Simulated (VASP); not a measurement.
Write the native input for VASP 6.6.1 that does the following.

```yaml
Task: relaxation of cell and atoms
Functional: PBE
Potentials_or_basis: VASP PAW PBE potentials, release 64 (Sc_sv, B, N)
Cutoff: 600 eV
k_mesh: 3 × 3 × 2
Occupations: gaussian, width 0.15 eV
Spin: no spin polarisation
Dipole_correction: no
Further_INCAR_settings: ALGO = Normal; EDIFF = 1e-07; IBRION = 2; EDIFFG = -0.08; NSW = 36; ISIF = 3
```

The structure of Sc3B2N lies in POSCAR:

```
Sc3B2N
1.0
    2.4812868700     -3.5557806400      0.0000000000
    2.4812868700      3.5557806400      0.0000000000
   -2.4438566400      0.0000000000      5.2384226000
Sc B N
3 2 1
Direct
    0.7141844900      0.2858155100      0.0000000000
    0.2858155100      0.7141844900      0.0000000000
    0.0000000000      0.0000000000      0.0000000000
    0.5000000000      0.5000000000      0.5000000000
    0.5000000000      0.5000000000      0.0000000000
    0.0000000000      0.0000000000      0.5000000000
```

The cell was generated, and may not be a known phase.

One way to write it, as run:

INCAR

```
SYSTEM = Sc3B2N
PREC = Accurate
ENCUT = 600
EDIFF = 1E-7
ISMEAR = 0
SIGMA = 0.15
LREAL = .FALSE.
LASPH = .TRUE.
NELM = 120
ALGO = Normal
ISIF = 3
LWAVE = .FALSE.
LCHARG = .FALSE.
GGA = PE
IBRION = 2
NSW = 36
EDIFFG = -0.08
GGA_COMPAT = .FALSE.
NELMIN = 4
```

KPOINTS

```
Automatic mesh
0
G
  3 3 2
  0 0 0
```

Potentials or basis: VASP PAW PBE potentials, release 64 (Sc_sv, B, N).

The run is started by

```sh
$ cat potpaw_PBE.64/Sc_sv/POTCAR potpaw_PBE.64/B/POTCAR potpaw_PBE.64/N/POTCAR > POTCAR
$ mpirun -np 1 vasp_std > vasp.out
```

Results of the run:

```json
{
  "Relaxed volume": "16.60 Å³/atom",
  "Relaxed cell": "a = 6.227 Å, b = 6.227 Å, c = 3.856 Å, α = 107.69°, β = 107.69°, γ = 121.59°",
  "Space group after relaxing (to 0.1 Å)": "C2/m (No. 12)",
  "Pressure after relaxing": "0.2 GPa",
  "Largest force after relaxing": "0.034 eV/Å",
  "Band gap on the k mesh": "zero (bands 22 and 23 overlap by 0.25 eV)"
}
```

Caveat: the k points lie up to 0.86 Å⁻¹ apart in the final cell, too coarse for converged energies, forces and pressures; a cell axis changed by over 15 % at a fixed basis, so the end point is rough; the relaxation stopped at a loose force limit of 0.08 eV/Å, so its end isn't a converged minimum.

It took 11 min on 1 thread of Intel Xeon 8481C (shared host), peak memory 0.26 GiB.
